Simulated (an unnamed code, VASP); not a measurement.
Al9H: VASP beside the unnamed code

```
CELL_PARAMETERS angstrom
5.70864 0.00000 0.00000
-1.42716 9.70333 0.00000
0.00000 0.00000 22.79027
ATOMIC_POSITIONS crystal
Al 0.26622 0.06490 0.17551
Al 0.76622 0.06490 0.17551
Al 0.33548 0.34194 0.21922
Al 0.83548 0.34194 0.21922
Al 0.14934 0.59735 0.22796
Al 0.64934 0.59735 0.22796
Al 0.46319 0.85275 0.23670
Al 0.96319 0.85275 0.23670
Al 0.03199 0.12774 0.28083
Al 0.53199 0.12774 0.28083
Al 0.09980 0.40427 0.33011
Al 0.59980 0.40427 0.33011
Al 0.41443 0.65971 0.33698
Al 0.91443 0.65971 0.33698
Al 0.22632 0.91113 0.34493
Al 0.72632 0.91113 0.34493
Al 0.29626 0.18146 0.38570
Al 0.79626 0.18146 0.38570
H 0.60628 0.38645 0.51734
H 0.60628 0.46292 0.51734
```

Alike in both runs: task single point; functional PBE; k mesh 5 × 3 × 1; occupations gaussian, width 0.1 eV; no spin polarisation.

```csv
,VASP,unnamed code
version,VASP 6.6.1,unnamed code
potentials or method,"VASP PAW PBE potentials, release 64 (Al, H)","scalar-relativistic, plane waves, PAW"
plane-wave cutoff (eV),520,420
valence electrons in the cell,56,56
```

|  | VASP | unnamed code | unnamed code less VASP |
| --- | --- | --- | --- |
| gap on the k mesh at the Fermi level (eV) | none | none | - |
| rms of the force components (eV/Å) | 0.045 | 0.045 | 0.0000 |

Atom by atom the forces differ by 0.002 eV/Å (rms over components). A gap of «none» marks a metal or a gap that the smearing closes.

Run times:

- unnamed code: 13 s of wall time on 1 thread of an AMD EPYC 9R45 (Zen 5), started by `dft run input.yaml --threads 1 --pin off --max-ram 3072MiB --backend cpu --events-out ev --progress --plain --runs-dir out`.

Each time is that of a single run on a shared host, so it is rough. A run may also have computed things that aren't shown. The unnamed code was a development build.
